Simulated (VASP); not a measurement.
# ZnSn24O48 (a cell with a defect) in VASP: relaxation of the atoms with PBEsol

Aim: the relaxation of the atoms of ZnSn24O48 (a cell with a defect) with PBEsol.

Everything below comes from runs of VASP 6.6.1. Logs are shortened: lines on timing, memory, paths and dates and some standing lists are left out, and cuts for length are marked.

**1. The cell of the first run**

The cell holds a defect, 73 atoms: a = 9.538 Å, b = 9.538 Å, c = 9.636 Å, α = 90.00°, β = 90.00°, γ = 90.00°.

**2. Relaxation of the atoms, PBEsol**

INCAR reads:

```
SYSTEM = ZnSn24O48
PREC = Accurate
ENCUT = 520
EDIFF = 1E-7
ISMEAR = -1
SIGMA = 0.05
LREAL = Auto
LASPH = .TRUE.
NELM = 120
ALGO = Normal
ISIF = 2
LWAVE = .FALSE.
LCHARG = .FALSE.
GGA = PS
IBRION = 2
NSW = 100
EDIFFG = -0.03
NELECT = 634.0
ISYM = -1
GGA_COMPAT = .FALSE.
NELMIN = 4
KPAR = 1
```

KPOINTS reads:

```
explicit points
1
Reciprocal
  0.25000000   0.25000000   0.25000000 1
```

POSCAR reads:

```
ZnSn24O48
1.0
    9.5380920000      0.0000000000      0.0000000000
    0.0000000000      9.5380920000      0.0000000000
    0.0000000000      0.0000000000      9.6363030000
Sn Zn O
24 1 48
Direct
    0.9989590000      0.9996730000      0.9980330000
    0.0017450000      0.0010930000      0.3325410000
    0.9986730000      0.9978130000      0.6626460000
    0.0029560000      0.5025220000      0.9993190000
    0.9949930000      0.5009100000      0.3324240000
    0.9972600000      0.4979830000      0.6666110000
    0.4981790000      0.0013520000      0.9965600000
    0.5030050000      0.9985060000      0.3314190000
    0.4988470000      0.9997840000      0.6686030000
    0.5021810000      0.5001180000      0.0017070000
    0.4985740000      0.5015400000      0.6677350000
    0.2526880000      0.2468250000      0.1651580000
    0.2478610000      0.2457690000      0.4985650000
    0.2484730000      0.2500250000      0.8309400000
    0.2493220000      0.7499470000      0.1659710000
    0.2479470000      0.7530260000      0.5032700000
    0.2512270000      0.7504500000      0.8345990000
    0.7508640000      0.2498200000      0.1659800000
    0.7515830000      0.2502070000      0.4975910000
    0.7526090000      0.2498850000      0.8353020000
    0.7497630000      0.7519010000      0.1647150000
    0.7468990000      0.7492430000      0.4980180000
    0.7505140000      0.7506620000      0.8324570000
    0.5002450000      0.2502390000      0.2503420000
    0.5038140000      0.5008240000      0.3346330000
    0.1547720000      0.1515370000      0.0003170000
    0.1548430000      0.1536900000      0.3352470000
    0.1546930000      0.1538580000      0.6669470000
    0.1513220000      0.6552730000      0.0018650000
    0.1577360000      0.6519760000      0.3360950000
    0.1529690000      0.6539320000      0.6657100000
    0.6503470000      0.1510600000      0.0035310000
    0.6510280000      0.1509820000      0.3313530000
    0.6520010000      0.1580810000      0.6656950000
    0.6538770000      0.6528210000      0.0010600000
    0.6537230000      0.6496460000      0.3330720000
    0.6545080000      0.6519370000      0.6681890000
    0.3457570000      0.3463520000      0.9990200000
    0.3484630000      0.3454470000      0.3316710000
    0.3502250000      0.3445920000      0.6656110000
    0.3454740000      0.8515500000      0.9983830000
    0.3412900000      0.8430300000      0.3309660000
    0.3483450000      0.8446290000      0.6652080000
    0.8456900000      0.3496530000      0.9996060000
    0.8447550000      0.3489040000      0.3341580000
    0.8475920000      0.3467310000      0.6666110000
    0.8483390000      0.8472250000      0.0010250000
    0.8492610000      0.8462560000      0.3357660000
    0.8476490000      0.8447470000      0.6672080000
    0.0999920000      0.4030350000      0.1621700000
    0.1000450000      0.4036060000      0.5031760000
    0.0952440000      0.4040260000      0.8325170000
    0.0977930000      0.9021470000      0.1681720000
    0.0957330000      0.9015950000      0.4983230000
    0.0976680000      0.9049390000      0.8333780000
    0.5957950000      0.4037650000      0.1668170000
    0.5961540000      0.4027280000      0.4984730000
    0.5956060000      0.4024680000      0.8335540000
    0.5955850000      0.9041510000      0.1677910000
    0.5955710000      0.9031550000      0.4971480000
    0.5939250000      0.9041710000      0.8359740000
    0.4036300000      0.0985200000      0.1650430000
    0.4026710000      0.0989270000      0.5009250000
    0.4053790000      0.0976590000      0.8294030000
    0.4025780000      0.5956450000      0.1658520000
    0.4011510000      0.5969230000      0.4955300000
    0.4056380000      0.5982590000      0.8294900000
    0.9035470000      0.0993090000      0.1619040000
    0.9009680000      0.0953860000      0.4981090000
    0.9050250000      0.0976110000      0.8342640000
    0.9025230000      0.5971950000      0.1640930000
    0.9061800000      0.5966850000      0.4974530000
    0.9032140000      0.5956770000      0.8325940000
```

Potentials or basis: VASP PAW PBE potentials, release 64 (Sn_d, Zn, O).

The run is started by

```sh
$ cat potpaw_PBE.64/Sn_d/POTCAR potpaw_PBE.64/Zn/POTCAR potpaw_PBE.64/O/POTCAR > POTCAR
$ mpirun -np 8 vasp_std > vasp.out
```

OUTCAR:

```text
SYSTEM = ZnSn24O48
   PREC = Accurate
   ENCUT = 520
   EDIFF = 1E-7
   ISMEAR = -1
   LREAL = Auto
   LASPH = .TRUE.
   NELM = 120
   ISIF = 2
   GGA = PS
   IBRION = 2
   NSW = 100
   EDIFFG = -0.03
   NELECT = 634.0
   ISYM = -1
   NELMIN = 4

 ion  position               nearest neighbor table
   1  0.999  1.000  0.998-  70 2.04  47 2.04  55 2.05  68 2.06  26 2.08  53 2.11   2 3.22   3 3.23
                            20 3.70  23 3.72  21 3.72  18 3.73  17 3.73  14 3.74  15 3.74  12 3.74
   2  0.002  0.001  0.333-  53 2.06  27 2.06  54 2.06  69 2.07  48 2.07  68 2.11   3 3.18   1 3.22
                            13 3.68  16 3.72  12 3.72  19 3.72  15 3.73  18 3.73  21 3.75
   3  0.999  0.998  0.663-  54 2.05  49 2.05  69 2.06  55 2.09  28 2.11  70 2.11   2 3.18   1 3.23
                            16 3.67  13 3.71  23 3.72  19 3.73  22 3.73  20 3.75  14 3.75  17 3.76
   4  0.003  0.503  0.999-  29 2.03  50 2.05  52 2.06  71 2.06  73 2.07  44 2.09   6 3.21   5 3.21
                            15 3.70  17 3.70  14 3.73  23 3.74  20 3.74  21 3.75
   5  0.995  0.501  0.332-  72 2.02  45 2.04  71 2.06  30 2.12  50 2.14  51 2.14   4 3.21   6 3.22
                            19 3.69  18 3.71  22 3.71  21 3.72  15 3.75
   6  0.997  0.498  0.667-  46 2.03  73 2.06  52 2.06  51 2.06  72 2.07  31 2.10   4 3.21   5 3.22
                            20 3.70  19 3.71  14 3.72  23 3.73  22 3.75  16 3.76  13 3.76
   7  0.498  0.001  0.997-  61 2.02  32 2.04  41 2.04  64 2.05  62 2.08  59 2.11   9 3.16   8 3.23
                            24 3.41  12 3.69  17 3.70  14 3.72  20 3.73  23 3.74  21 3.75  15 3.75
   8  0.503  0.999  0.331-  59 2.02  33 2.03  60 2.04  62 2.09  63 2.12  42 2.14  24 2.53   7 3.23
                             9 3.25  22 3.69  21 3.69  18 3.73  12 3.73  19 3.73  15 3.74  13 3.75
   9  0.499  1.000  0.669-  64 2.02  43 2.06  61 2.06  63 2.08  34 2.10  60 2.10   7 3.16   8 3.25
[... 15 lines left out ...]
  17  0.251  0.750  0.835-  41 2.06  67 2.07  55 2.08  43 2.08  29 2.08  31 2.09  16 3.19  15 3.19
                             7 3.70   4 3.70  11 3.71   9 3.71   1 3.73  10 3.74   3 3.76
  18  0.751  0.250  0.166-  68 2.05  32 2.06  44 2.07  45 2.08  33 2.08  56 2.08  24 2.52  20 3.19
                            19 3.20   5 3.71  10 3.72   8 3.73   1 3.73   2 3.73   7 3.75
  19  0.752  0.250  0.498-  45 2.04  69 2.05  34 2.07  57 2.08  46 2.08  33 2.09  18 3.20  20 3.25
                            24 3.38   5 3.69   6 3.71   2 3.72   3 3.73   8 3.73
  20  0.753  0.250  0.835-  44 2.05  70 2.05  46 2.08  34 2.09  58 2.09  32 2.11  18 3.19  19 3.25
                             1 3.70   6 3.70   7 3.73  10 3.74   4 3.74   3 3.75
  21  0.750  0.752  0.165-  47 2.05  35 2.05  59 2.07  71 2.07  36 2.10  48 2.10  23 3.20  22 3.21
                             8 3.69  10 3.72   5 3.72   1 3.72   4 3.75   2 3.75   7 3.75
  22  0.747  0.749  0.498-  36 2.05  60 2.06  48 2.06  37 2.08  49 2.10  72 2.10  21 3.21  23 3.22
                             8 3.69   5 3.71  11 3.72   3 3.73   9 3.74   6 3.75
  23  0.751  0.751  0.832-  49 2.05  37 2.06  73 2.08  47 2.09  35 2.09  61 2.09  21 3.20  22 3.22
                             1 3.72   3 3.72   9 3.73   6 3.73  11 3.73  10 3.74   4 3.74   7 3.74
  24  0.500  0.250  0.250-  39 1.88  33 1.89  62 1.90  56 1.90  12 2.50  25 2.52  18 2.52   8 2.53
                            10 3.38  19 3.38  13 3.39   7 3.41
  25  0.504  0.501  0.335-  36 2.01  57 2.04  66 2.05  56 2.06  39 2.10  65 2.10  24 2.52  10 3.21
                            11 3.21
  26  0.155  0.152  0.000-  12 2.05   1 2.08  14 2.08
  27  0.155  0.154  0.335-  13 2.01   2 2.06  12 2.08
  28  0.155  0.154  0.667-  14 2.03  13 2.05   3 2.11
  29  0.151  0.655  0.002-   4 2.03  15 2.05  17 2.08
  30  0.158  0.652  0.336-  16 2.07  15 2.08   5 2.12
  31  0.153  0.654  0.666-  16 2.04  17 2.09   6 2.10
  32  0.650  0.151  0.004-   7 2.04  18 2.06  20 2.11
  33  0.651  0.151  0.331-  24 1.89   8 2.03  18 2.08  19 2.09
  34  0.652  0.158  0.666-  19 2.07  20 2.09   9 2.10
  35  0.654  0.653  0.001-  10 2.05  21 2.05  23 2.09
  36  0.654  0.650  0.333-  25 2.01  22 2.05  21 2.10
  37  0.655  0.652  0.668-  23 2.06  11 2.07  22 2.08
  38  0.346  0.346  0.999-  12 2.06  14 2.08  10 2.09
  39  0.348  0.345  0.332-  24 1.88  12 2.07  25 2.10  13 2.10
  40  0.350  0.345  0.666-  11 2.06  14 2.07  13 2.11
[... 19 lines left out ...]
  60  0.596  0.903  0.497-   8 2.04  22 2.06   9 2.10
  61  0.594  0.904  0.836-   7 2.02   9 2.06  23 2.09
  62  0.404  0.099  0.165-  24 1.90  12 2.02   7 2.08   8 2.09
  63  0.403  0.099  0.501-  13 2.04   9 2.08   8 2.12
  64  0.405  0.098  0.829-   9 2.02   7 2.05  14 2.09
  65  0.403  0.596  0.166-  10 2.06  15 2.07  25 2.10
[... 205 lines left out ...]
   NELM   =    120;   NELMIN=  4; NELMDL= -5     # of ELM steps
   EDIFF  = 0.1E-06   stopping-criterion for ELM
   LREAL  =      T    real-space projection
   EDIFFG = -.3E-01   stopping-criterion for IOM
   NSW    =    100    number of steps for IOM
   IBRION =      2    ionic relax: 0-MD 1-quasi-New 2-CG
   NFREE  =      1    steps in history (QN), initial steepest desc. (CG)
   ISIF   =      2    stress and relaxation
   ISYM   =     -1    0-nonsym 1-usesym 2-fastsym
   POTIM  = 0.5000    time-step for ionic-motion
   TEBEG  =    0.0;   TEEND  =   0.0 temperature during run
   PSTRESS=    0.0 pullay stress
   NELECT =     634.0000    total number of electrons
   NUPDOWN=      -1.0000    fix difference up-down
   EMIN   =  10.00;   EMAX   =-10.00  energy-range for DOS
   EFERMI =   0.00;   METHOD = LEGACY
   ISMEAR =    -1;   SIGMA  =   0.05  broadening in eV -4-tet -1-fermi 0-gaus
   EFERMI_NEDOS =   21; number of points for ismear=-14 and -15
   IALGO  =     38    algorithm
   IMIX   =      4    mixing-type and parameters
     AMIX     =   0.40;   BMIX     =  1.00
     AMIX_MAG =   1.60;   BMIX_MAG =  1.00
  volume/ion in A,a.u.               =      12.01        81.04
  Fermi-wavevector in a.u.,A,eV,Ry     =   1.469468  2.776892 29.379548  2.159336
  Thomas-Fermi vector in A             =   2.584842
   LORBIT       =      0    0 simple, 1 ext, 2 COOP (PROOUT), +10 PAW based schemes
   GGA     = PS    functional components
   LHFCALC =     F    Hartree Fock is set to
   AEXX    =    0.0000 exact exchange contribution
   IVDW    =     0    specifies the selected vdW correction
   LEPSILON=     F    determine dielectric tensor
   LRPA    =     F    only Hartree local field effects (RPA)
 conjugate gradient relaxation of ions
 non-spin polarized calculation
  energy-cutoff  :      520.00
  volume of cell :      876.66
 maximum number of plane-waves:     23594
 NGX is ok and might be reduce to    70

--------------------------------------- Ionic step        1  -------------------------------------------

 number of electron     633.9999995 magnetization

 Free energy of the ion-electron system (eV)
  ---------------------------------------------------
  ext. energy  EPLUGINS =         0.00000000
  ---------------------------------------------------
  free energy    TOTEN  =      -480.39066647 eV

  energy without entropy =     -480.36874543  energy(sigma->0) =     -480.37970595

------------------------ aborting loop because EDIFF is reached ----------------------------------------

  FORCE on cell =-STRESS in cart. coord.  units (eV):
  Direction    XX          YY          ZZ          XY          YZ          ZX
  --------------------------------------------------------------------------------------
  -------------------------------------------------------------------------------------
  Total       21.7652924     10.1616532     -1.2893517      2.0584677     -1.8395902      0.7016760
  in kB       39.7778795     18.5712652     -2.3563972      3.7620206     -3.3620039      1.2823712
  external PRESSURE =      18.6642491 kB  Pullay stress =       0.0000000 kB
[... 302 lines left out ...]
  FREE ENERGIE OF THE ION-ELECTRON SYSTEM (eV)
  ---------------------------------------------------
  free  energy   TOTEN  =      -486.2580495053 eV

  energy  without entropy=     -486.2580492662  energy(sigma->0) =     -486.25804939

[... ionic steps 4 to 47 ...]

--------------------------------------- Ionic step       48  -------------------------------------------

 number of electron     634.0000021 magnetization

------------------------ aborting loop because EDIFF is reached ----------------------------------------
[... 209 lines left out ...]
--------------------------------------- Ionic step       50  -------------------------------------------

 number of electron     634.0000018 magnetization

 Free energy of the ion-electron system (eV)
  ---------------------------------------------------
  ext. energy  EPLUGINS =         0.00000000
  ---------------------------------------------------
  free energy    TOTEN  =      -490.51606377 eV

  energy without entropy =     -490.51606377  energy(sigma->0) =     -490.51606377

 E-fermi :   6.8273     XC(G=0): -11.4907

 val. band max:        5.7960921532   @ k =   0.2500   0.2500   0.2500
 cond. band min:       7.8596305583   @ k =   0.2500   0.2500   0.2500
 fundamental gap:      2.0635384051
 Fermi energy:         6.8272799553

 k-point     1 :       0.2500    0.2500    0.2500
  band No.  band energies     occupation
      1     -15.6448      2.00000
      2     -15.3383      2.00000
      3     -15.2548      2.00000
      4     -15.1029      2.00000
      5     -15.0704      2.00000
      6     -15.0472      2.00000
[... 321 lines left out ...]
    328      10.7173      0.00000
    329      10.7983      0.00000
 [bands above 329 left out]

------------------------ aborting loop because EDIFF is reached ----------------------------------------

  FORCE on cell =-STRESS in cart. coord.  units (eV):
  Direction    XX          YY          ZZ          XY          YZ          ZX
  --------------------------------------------------------------------------------------
  -------------------------------------------------------------------------------------
  Total        3.2587017    -11.0935688     -7.8475333     -0.3048097     -0.2101140     -0.2691154
  in kB        5.9555480    -20.2744183    -14.3420188     -0.5570650     -0.3840008     -0.4918307
  external PRESSURE =      -9.5536297 kB  Pullay stress =       0.0000000 kB
[... 88 lines left out ...]
  FREE ENERGIE OF THE ION-ELECTRON SYSTEM (eV)
  ---------------------------------------------------
  free  energy   TOTEN  =      -490.5160637744 eV

  energy  without entropy=     -490.5160637697  energy(sigma->0) =     -490.51606377

 reached required accuracy - stopping structural energy minimisation
```

It took 2 h on 8 MPI ranks of Intel Xeon Platinum 8259CL at 2.50GHz (Skylake/Cascade Lake), shared host; peak memory 0.32 GiB.

What came out:

* Free energy: -490.5161 eV
* Energy gained by relaxing: 138.7 meV/atom
* Ionic steps: 50
* Largest force after relaxing: 0.029 eV/Å

Forces on the atoms (eV/Å):
```
Sn   0.009  0.006 -0.018
Sn   0.007  0.006  0.012
Sn   0.008  0.010  0.014
Sn   0.002 -0.006 -0.008
Sn   0.005 -0.004  0.006
Sn   0.002 -0.001 -0.013
Sn   0.000 -0.003 -0.017
Sn   0.000  0.021 -0.001
Sn  -0.001 -0.002  0.005
Sn  -0.013  0.001 -0.006
Sn  -0.001 -0.006  0.008
Sn   0.000 -0.008  0.011
Sn  -0.003 -0.002 -0.004
Sn   0.006 -0.006  0.004
Sn   0.001  0.005 -0.001
Sn   0.004 -0.012  0.009
Sn   0.001  0.006 -0.001
Sn   0.002  0.003  0.000
Sn  -0.001  0.004  0.004
Sn   0.002  0.011  0.007
Sn  -0.011 -0.008 -0.002
Sn   0.004  0.002  0.012
Sn   0.000  0.005 -0.008
Sn  -0.005  0.016  0.013
Zn  -0.003  0.009  0.009
O   -0.009 -0.018 -0.002
O   -0.011 -0.007  0.004
O    0.000 -0.002 -0.008
O   -0.009 -0.008  0.001
O    0.000 -0.010 -0.001
O   -0.004 -0.004  0.002
O    0.005 -0.004 -0.005
O    0.000  0.000  0.003
O   -0.002 -0.003 -0.003
O   -0.003  0.010  0.004
O    0.000  0.009 -0.001
O    0.007  0.003 -0.010
O   -0.006  0.011 -0.005
O    0.006 -0.004  0.005
O    0.009  0.002 -0.001
O   -0.001  0.006 -0.002
O    0.002 -0.017  0.000
O   -0.011 -0.001  0.000
O    0.009  0.001  0.003
O   -0.001 -0.006  0.001
O   -0.001 -0.005 -0.002
O   -0.002  0.003  0.004
O   -0.001 -0.005 -0.002
O    0.005 -0.001 -0.004
O   -0.012 -0.003  0.007
O   -0.014  0.009  0.001
O   -0.009  0.000  0.000
O    0.004 -0.006  0.001
O   -0.010  0.008  0.001
O    0.002 -0.001 -0.003
O    0.016  0.006 -0.024
O   -0.004  0.006 -0.003
O    0.009 -0.010 -0.007
O    0.008 -0.009  0.000
O    0.006 -0.004 -0.008
O    0.015 -0.004  0.015
O   -0.002  0.002 -0.001
O    0.011 -0.007  0.005
O   -0.004 -0.003  0.000
O    0.009  0.009  0.009
O   -0.009  0.005  0.003
O    0.000  0.003 -0.016
O    0.009 -0.002  0.018
O    0.000 -0.009  0.000
O   -0.014  0.001 -0.010
O   -0.007  0.006  0.004
O    0.003  0.000 -0.008
O   -0.003  0.009 -0.003
```

Step by step:
```
step  energy change (eV)  largest force (eV/Å)  pressure (GPa)
   1              0.0000               11.0654            1.87
   3             -5.8674                3.3059            0.73
   5             -7.4348                3.3573           -0.13
   7             -8.1987                1.2871           -0.67
   9             -8.5877                1.5753           -0.75
  11             -8.9548                1.5183           -0.94
  13             -9.2814                0.6899           -1.10
  15             -9.4482                0.9283           -1.08
  17             -9.6506                0.5541           -0.97
  19             -9.7988                0.6443           -0.84
  21             -9.9109                0.3658           -0.86
  23             -9.9837                0.3729           -0.93
  25            -10.0280                0.3677           -1.03
  27            -10.0632                0.3571           -1.02
  29            -10.0833                0.2473           -0.98
  31            -10.0942                0.1826           -0.98
  33            -10.1023                0.1050           -0.96
  35            -10.1108                0.0873           -0.96
  37            -10.1157                0.0819           -0.95
  39            -10.1182                0.0972           -0.94
  41            -10.1201                0.0990           -0.94
  43            -10.1218                0.0824           -0.95
  45            -10.1230                0.0680           -0.96
  47            -10.1240                0.0438           -0.96
  49            -10.1248                0.0395           -0.96
  50            -10.1254                0.0291           -0.96
```

Final structure:
```
Sn Zn O
1.0
     9.53809    0.00000    0.00000
     0.00000    9.53809    0.00000
     0.00000    0.00000    9.63630
Sn Zn O
24 1 48
Direct
  0.99901 0.99246 0.99473
  0.00149 0.99081 0.33142
  0.99897 0.99223 0.66837
  0.00103 0.50247 0.99485
  0.99925 0.50154 0.33174
  0.00123 0.50253 0.66883
  0.50221 0.00249 0.99855
  0.50158 0.98105 0.33144
  0.50251 0.00257 0.66451
  0.49732 0.49625 0.00078
  0.49701 0.49654 0.66296
  0.23149 0.24330 0.16042
  0.23096 0.24304 0.50276
  0.25276 0.25060 0.83160
  0.24249 0.74442 0.15919
  0.24290 0.74469 0.50393
  0.25778 0.75327 0.83162
  0.77163 0.24911 0.15674
  0.77233 0.24930 0.50676
  0.74704 0.24634 0.83171
  0.75481 0.74713 0.16370
  0.75451 0.74691 0.49960
  0.74327 0.74436 0.83176
  0.50983 0.30561 0.33245
  0.47597 0.62496 0.33133
  0.15551 0.14287 0.99322
  0.15266 0.14149 0.33141
  0.15562 0.14250 0.67016
  0.15280 0.65323 0.99177
  0.15151 0.65208 0.33178
  0.15303 0.65328 0.67131
  0.66108 0.14691 0.00130
  0.65813 0.15172 0.33178
  0.66171 0.14659 0.66197
  0.65413 0.64488 0.00175
  0.66871 0.64989 0.33156
  0.65371 0.64529 0.66194
  0.34401 0.34226 0.00379
  0.31386 0.35703 0.33167
  0.34334 0.34278 0.65940
  0.34339 0.85667 0.00186
  0.35366 0.82852 0.33144
  0.34373 0.85671 0.66142
  0.84856 0.34958 0.99107
  0.84967 0.34432 0.33160
  0.84892 0.34962 0.67267
  0.84258 0.84519 0.99636
  0.84366 0.85151 0.33175
  0.84233 0.84531 0.66681
  0.08598 0.39734 0.16291
  0.08560 0.39705 0.50050
  0.09923 0.40159 0.83186
  0.09646 0.89878 0.16357
  0.09679 0.89891 0.49942
  0.09634 0.89657 0.83158
  0.60081 0.38800 0.16517
  0.60148 0.38811 0.49928
  0.58972 0.39574 0.83173
  0.59505 0.89824 0.16304
  0.59480 0.89820 0.50000
  0.59196 0.89880 0.83154
  0.41698 0.11685 0.18034
  0.41705 0.11749 0.48256
  0.41127 0.10326 0.83145
  0.39430 0.59471 0.15621
  0.39493 0.59505 0.50686
  0.40530 0.59661 0.83201
  0.91171 0.09367 0.16388
  0.91247 0.09406 0.49911
  0.90374 0.09509 0.83166
  0.90845 0.59804 0.16350
  0.90813 0.59782 0.50011
  0.90119 0.59738 0.83180
```

Caveat: the cell carries a net charge on a neutralising background, which shifts energy and pressure; the cell is charged against a uniform background, so pressure and absolute levels hang on convention; the PAW data sets were made with another functional, which shifts forces and pressure a little; spin-orbit coupling is left out, which moves the levels of the heavy elements.
